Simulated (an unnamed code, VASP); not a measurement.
One calculation of CsCdCl3, two programs

INCAR

```
SYSTEM = CsCdCl3
ALGO = Normal
EDIFF = 1E-7
ENCUT = 520
GGA = CA
ISIF = 2
ISMEAR = 0
LASPH = .TRUE.
LCHARG = .TRUE.
LELF = .TRUE.
LREAL = .FALSE.
LVHAR = .TRUE.
LWAVE = .FALSE.
NBANDS = 29
NELM = 80
PREC = Accurate
SIGMA = 0.02
```

File KPOINTS:

```
k-points
0
G
  6 6 6
  0 0 0
```

File POSCAR:

```
CsCdCl3
1.0
    5.1121726469      0.0000000000      0.0000000000
    0.0000000000      5.1121726469      0.0000000000
    0.0000000000      0.0000000000      4.8054422881
Cs Cd Cl
1 1 3
Direct
    0.0000000000      0.0000000000      0.0000000000
    0.5000000000      0.5000000000      0.5000000000
    0.0000000000      0.5000000000      0.5000000000
    0.5000000000      0.0000000000      0.5000000000
    0.5000000000      0.5000000000      0.0000000000
```

Input for the unnamed code:

```yaml
crystal:
  lattice:
    - [5.1121726469, 0.0, 0.0]
    - [0.0, 5.1121726469, 0.0]
    - [0.0, 0.0, 4.8054422881]
  atoms:
    - { symbol: Cs, position: [0.0, 0.0, 0.0] }
    - { symbol: Cd, position: [0.5, 0.5, 0.5] }
    - { symbol: Cl, position: [0.0, 0.5, 0.5] }
    - { symbol: Cl, position: [0.5, 0.0, 0.5] }
    - { symbol: Cl, position: [0.5, 0.5, 0.0] }
basis:
  ecutwfc: 420
kpoints:
  mp_grid: { grid: [6, 6, 6] }
  band_path: { path: [VBM, CBM], npoints: 2 }
hamiltonian:
  xc: lda
scf:
  occupations: { method: gaussian, width: 0.02 }
output:
  forces: true
  stress: true
  eigenvalues: true
checkpoint:
  read: start.run
  write: ck
  compress: false
  write_wavefunctions: false
  write_every: 100000
```

Alike in both runs: task single point; functional LDA; k mesh 6 × 6 × 6; occupations gaussian, width 0.02 eV; no spin polarisation.

|  | VASP | unnamed code |
| --- | --- | --- |
| version | VASP 6.6.1 | unnamed code |
| potentials or method | VASP PAW LDA potentials, release 64 (Cs_sv, Cd, Cl) | scalar-relativistic, plane waves, PAW |
| plane-wave cutoff (eV) | 520 | 420 |
| valence electrons in the cell | 42 | 50 |

```tsv
	VASP	unnamed code	unnamed code less VASP
gap on the k mesh at the Fermi level (eV)	1.56	1.53	-0.031
least direct gap on the mesh (eV)	2.63	2.61	-0.021
pressure (GPa)	3.8	3.4	-0.39
traceless stress, the component that is largest in VASP (GPa)	3.22	3.06	-0.154
```

LDA's correlation is that of Perdew and Zunger in VASP and of Perdew and Wang (1992) in the unnamed code. VASP's potentials hold 42 valence electrons a cell and the unnamed code's 50, so a difference there can come from the potentials and not from the codes.

Spin-orbit coupling is off throughout.

Cost of the runs:

- unnamed code: 18 s of wall time on 1 thread of an Arm Neoverse V2, started by `dft run input.yaml --threads 1 --pin off --max-ram 2560MiB --backend cpu --events-out ev --progress --plain --runs-dir out`.

Each time is that of a single run on a host shared with other jobs, which can slow it. A run may also have computed things that aren't shown. The unnamed code was a development build.
